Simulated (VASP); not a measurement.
Here is a VASP 6.6.1 calculation.

Contents of INCAR:

```
SYSTEM = SnO
PREC = Accurate
ENCUT = 1000
EDIFF = 1E-6
ISMEAR = 0
SIGMA = 0.05
LREAL = .False.
LASPH = .True.
NELM = 120
ALGO = Normal
ISIF = 2
LWAVE = .False.
LCHARG = .True.
LDIPOL = .True.
IDIPOL = 3
DIPOL = 0.5 0.5 0.408
GGA = PE
IVDW = 12
LELF = .True.
LVHAR = .True.
LVACPOTAV = .True.
NBANDS = 50
GGA_COMPAT = .False.
NELMDL = -8
```

KPOINTS

```
regular mesh
0
Gamma
  7 7 1
  0 0 0
```

The input POSCAR:

```
SnO
1.0
    3.8201636883      0.0000000000      0.0000000000
    0.0000000000      3.8201636883      0.0000000000
    0.0000000000      0.0000000000     22.2260802162
Sn O
4 4
Direct
    0.7500000000      0.2500000000      0.2024648501
    0.2500000000      0.7500000000      0.3087831971
    0.6250000000      1.1250000000      0.5067488283
    1.1250000000      0.6250000000      0.6130671753
    0.2500000000      0.2500000000      0.2556240236
    0.7500000000      0.7500000000      0.2556240236
    1.1250000000      1.1250000000      0.5599080018
    0.6250000000      0.6250000000      0.5599080018
```

Potentials or basis: VASP PAW PBE potentials, release 64 (Sn_d, O_h).

Run with:

```bash
$ cat potpaw_PBE.64/Sn_d/POTCAR potpaw_PBE.64/O_h/POTCAR > POTCAR
$ mpirun -np 1 vasp_std > vasp.out
```

What does it give for the dispersion energy per atom?

-0.153 eV.

Estimate the largest force.

0.162 eV/Å.

Forces in eV/Å, atoms in the order of the input:
```
Sn  -0.001 -0.001 -0.075
Sn  -0.005 -0.005  0.162
Sn   0.005  0.005 -0.162
Sn   0.001  0.001  0.075
O    0.003 -0.007  0.008
O   -0.007  0.003  0.008
O    0.007 -0.003 -0.008
O   -0.003  0.007 -0.008
```

Caveat: the cell differs from its parent crystal (layers slid over each other).

Time and hardware: the PBE+D3(BJ) single point behind this (8 atoms in its input) took 23 min on one MPI rank of Intel Xeon Platinum 8488C (Sapphire Rapids). The host was shared with other jobs.
